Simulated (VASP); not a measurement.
**Ge: single point with PBEsol**

The system is Ge.

```
Ge
1.0
     1.33937   -2.44071    0.00000
     1.33937    2.44071    0.00000
     0.00000    0.00000    2.81610
Ge
1
Direct
  0.50000 0.50000 0.00000
```

This cell differs from its parent crystal: ratio of the length along z to the lengths across it x 1.1, volume and fractional coordinates fixed.

```
Program                : VASP 6.6.1
Task                   : single point
Functional             : PBEsol
Potentials or basis    : VASP PAW PBE potentials, release 64 (Ge_d)
Cutoff                 : 520 eV
k mesh                 : 28 × 28 × 26
Occupations            : gaussian, width 0.15 eV
Spin                   : no spin polarisation
Dipole correction      : no
Further INCAR settings : ALGO = Normal; EDIFF = 1e-07; NBANDS = 13
```

The pressure is 1.4 GPa and the band gap on the k mesh is zero (bands 7 and 8 overlap by 8.39 eV).

Stress tensor (GPa, compression positive):
```
 7.93  0.00  0.00
 0.00  5.46  0.00
 0.00  0.00 -9.16
```

Levels at points of the mesh, in eV from the Fermi level:
| k point | band 4 | band 5 | band 6 | band 7 | band 8 | band 9 | band 10 | band 11 |
| --- | --- | --- | --- | --- | --- | --- | --- | --- |
| (0.00, 0.00, 0.00) | -24.49 | -24.48 | -13.48 | 4.57 | 8.54 | 9.37 | 10.60 | 14.48 |
| (0.50, 0.00, 0.00) | -24.51 | -24.46 | -7.37 | -5.71 | 4.71 | 8.74 | 9.31 | 14.83 |
| (0.50, 0.50, 0.00) | -24.49 | -24.47 | -8.09 | -5.91 | 6.16 | 8.75 | 10.04 | 14.55 |
| (0.00, 0.00, 0.50) | -24.54 | -24.52 | -10.42 | -6.15 | 11.66 | 12.90 | 17.34 | 18.29 |
| (0.50, 0.00, 0.50) | -24.47 | -24.42 | -3.94 | -3.27 | -1.17 | 3.43 | 7.00 | 12.35 |
| (0.50, 0.50, 0.50) | -24.47 | -24.43 | -4.74 | -3.43 | -1.71 | 3.10 | 8.47 | 13.81 |

Wall time 2.8 min on 1 thread of Intel(R) Xeon(R) 6975P-C (Granite Rapids), on a shared host, peak memory 0.7 GiB.

Caveat: the stress differs along the axes, from -9 to 8 GPa; the PAW data sets were made with another functional, which shifts forces and pressure a little.
